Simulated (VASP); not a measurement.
Mg26O27 (a cell with a defect), 53 atoms in the cell. The cell holds a defect, 53 atoms: a = 9.025 Å, b = 9.025 Å, c = 9.025 Å, α = 60.00°, β = 60.00°, γ = 60.00°. 

```yaml
Program: VASP 6.6.1
Task: single point
Functional: PBE
Potentials_or_basis: VASP PAW PBE potentials, release 64 (Mg, O)
Cutoff: 520 eV
k_mesh: 1 × 1 × 1
Occupations: fermi-dirac, width 0.01 eV
Spin: no spin polarisation
Dipole_correction: no
Charge: -2
Further_INCAR_settings: LREAL = Auto; ALGO = Normal; EDIFF = 1e-06; NBANDS = 139; NELECT = 216.0
```

Potentials or basis: VASP PAW PBE potentials, release 64 (Mg, O).

Command:

```sh
$ cat potpaw_PBE.64/Mg/POTCAR potpaw_PBE.64/O/POTCAR > POTCAR
$ mpirun -np 1 vasp_gam > vasp.out
```

Hardware: 1 thread of Intel(R) Xeon(R) Processor (Emerald Rapids), on a shared host.

Question: Estimate the wall time of this run.

Answer: It took 4.5 min on 1 thread of Intel(R) Xeon(R) Processor (Emerald Rapids), with other jobs on the host, peak memory 0.66 GiB. Counts: scf iterations 16, k points 1.
